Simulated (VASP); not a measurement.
Write the native input for VASP 6.6.1 that does the following.

```
Task                   : single point
Functional             : r2SCAN
Potentials or basis    : VASP PAW PBE potentials, release 64 (Ti_sv, O)
Cutoff                 : 660 eV
k mesh                 : 6 × 6 × 6
Occupations            : fermi-dirac, width 0.02 eV
Spin                   : no spin polarisation
Dipole correction      : no
Further INCAR settings : ALGO = Normal; EDIFF = 1e-06; NBANDS = 60
```

Crystal: TiO2.

```
CELL_PARAMETERS angstrom
-4.34859 4.34859 1.88123
4.34859 -4.34859 1.88123
4.34859 4.34859 -1.88123
ATOMIC_POSITIONS crystal
Ti 0.29115 0.00149 0.29264
Ti 0.00149 0.70885 0.71033
Ti 0.99851 0.29115 0.28967
Ti 0.70885 0.99851 0.70736
O 0.49941 0.15124 0.65065
O 0.16055 0.84030 0.00085
O 0.15124 0.50059 0.65184
O 0.15970 0.16055 0.32025
O 0.84030 0.83945 0.67975
O 0.84876 0.49941 0.34816
O 0.83945 0.15970 0.99915
O 0.50059 0.84876 0.34935
```

These files were run (other wordings do the same):

POSCAR

```
TiO2
1.0
   -4.3485936917      4.3485936917      1.8812270792
    4.3485936917     -4.3485936917      1.8812270792
    4.3485936917      4.3485936917     -1.8812270792
Ti O
4 8
Direct
    0.2911546990      0.0014884695      0.2926431685
    0.0014884695      0.7088453010      0.7103337705
    0.9985115305      0.2911546990      0.2896662295
    0.7088453010      0.9985115305      0.7073568315
    0.4994074301      0.1512441269      0.6506515570
    0.1605493403      0.8403038423      0.0008531826
    0.1512441269      0.5005925699      0.6518366967
    0.1596961577      0.1605493403      0.3202454980
    0.8403038423      0.8394506597      0.6797545020
    0.8487558731      0.4994074301      0.3481633033
    0.8394506597      0.1596961577      0.9991468174
    0.5005925699      0.8487558731      0.3493484430
```

INCAR.step1

```
SYSTEM = TiO2
  ALGO = Normal
  EDIFF = 1E-5
  ENCUT = 660
  GGA = PE
  GGA_COMPAT = .FALSE.
  ISMEAR = -1
  LASPH = .TRUE.
  LCHARG = .FALSE.
  LREAL = .FALSE.
  LWAVE = .TRUE.
  NBANDS = 60
  NELM = 120
  PREC = Accurate
  SIGMA = 0.02
```

INCAR.step2

```
SYSTEM = TiO2
  ALGO = Normal
  EDIFF = 1E-6
  ENCUT = 660
  GGA_COMPAT = .FALSE.
  ISIF = 2
  ISMEAR = -1
  ISTART = 1
  LASPH = .TRUE.
  LCHARG = .FALSE.
  LMIXTAU = .TRUE.
  LREAL = .FALSE.
  LWAVE = .FALSE.
  METAGGA = R2SCAN
  NBANDS = 60
  NELM = 120
  PREC = Accurate
  SIGMA = 0.02
```

KPOINTS

```
k-points
0
G
  6 6 6
  0 0 0
```

Potentials or basis: VASP PAW PBE potentials, release 64 (Ti_sv, O).

Command:

```console
$ cat potpaw_PBE.64/Ti_sv/POTCAR potpaw_PBE.64/O/POTCAR > POTCAR
$ cp INCAR.step1 INCAR
$ mpirun -np 1 vasp_std > vasp.out
$ cp INCAR.step2 INCAR
$ mpirun -np 1 vasp_std > vasp.out
```

Results of the run:

```json
{
 "Pressure": "0.8 GPa",
 "Largest force": "0.140 eV/Å",
 "Band gap on the k mesh": "2.10 eV (least direct gap 2.80 eV)"
}
```

Caveat: the PAW data sets were made with another functional, which shifts forces and pressure a little.

Wall time 89 min on 1 thread of Oxide Virtual Turin-like Processor (shared host), peak memory 0.58 GiB.
